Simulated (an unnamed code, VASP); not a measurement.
# Y2AlN3 in VASP and in the unnamed code

File INCAR:

```
  PREC = Accurate
  ENCUT = 520
  EDIFF = 1E-6
  ISMEAR = -1
  SIGMA = 0.02
  LREAL = F
  LASPH = T
  NELM = 100
  ALGO = Normal
  ISIF = 2
  LWAVE = F
  LCHARG = F
  GGA = PE
  NBANDS = 29
```

KPOINTS

```
regular mesh
0
Gamma
  10 10 10
```

The input POSCAR:

```
Y2AlN3
1.0
   -1.6896008113      1.6896008113      6.8439318640
    1.6896008113     -1.6896008113      6.8439318640
    1.6896008113      1.6896008113     -6.8439318640
Y N Al
2 3 1
Direct
    0.8417428716      0.8417428716      0.0000000000
    0.1582571284      0.1582571284      0.0000000000
    0.6502634403      0.6502634403      0.0000000000
    0.0000000000      0.0000000000      0.0000000000
    0.3497365597      0.3497365597      0.0000000000
    0.5000000000      0.5000000000      0.0000000000
```

Input for the unnamed code:

```yaml
crystal:
  lattice:
    - [-1.6896008113, 1.6896008113, 6.843931864]
    - [1.6896008113, -1.6896008113, 6.843931864]
    - [1.6896008113, 1.6896008113, -6.843931864]
  atoms:
    - { symbol: "Y", position: [0.8417428716, 0.8417428716, 0.0] }
    - { symbol: "N", position: [0.6502634403, 0.6502634403, 0.0] }
    - { symbol: "Y", position: [0.1582571284, 0.1582571284, 0.0] }
    - { symbol: "N", position: [0.0, 0.0, 0.0] }
    - { symbol: Al, position: [0.5, 0.5, 0.0] }
    - { symbol: "N", position: [0.3497365597, 0.3497365597, 0.0] }
kpoints:
  mp_grid: { grid: [10, 10, 10] }
  band_path:
    path:
      - [[0.0, 0.0, 0.0], [0.0, 0.0, 0.5], [0.25, 0.25, 0.25], [0.0, 0.5, 0.0], [0.0, 0.0, 0.0], [0.5, 0.5, -0.5], [0.265236908975, 0.734763091025, -0.265236908975]]
      - [[-0.265236908975, 0.265236908975, 0.265236908975], [0.0, 0.0, 0.0]]
      - [[0.0, 0.0, 0.5], [-0.030473817949, 0.030473817949, 0.5]]
      - [[0.5, 0.5, -0.030473817949], [0.5, 0.5, -0.5]]
    npoints: 10
hamiltonian:
  xc: pbe
scf:
  occupations: { method: fermi_dirac, width: 0.02 }
  n_extra_bands: 5
output:
  forces: true
  stress: true
  eigenvalues: true
```

Alike in both runs: task single point; functional PBE; k mesh 10 × 10 × 10; occupations fermi-dirac, width 0.02 eV; no spin polarisation.

|  | VASP | unnamed code |
| --- | --- | --- |
| version | VASP 6.6.1 | unnamed code |
| potentials or method | VASP PAW PBE potentials, release 64 (Y_sv, N, Al) | plane waves, PAW |
| plane-wave cutoff (eV) | 520 | 420 |
| valence electrons in the cell | 40 | 40 |

The unnamed code gave:

```
pressure (GPa)                     : 2.1
rms of the force components (eV/Å) : 0.037
```

**Question.** Which values does VASP return?

**Answer.** Pressure (GPa): 1.9; rms of the force components (eV/Å): 0.038.
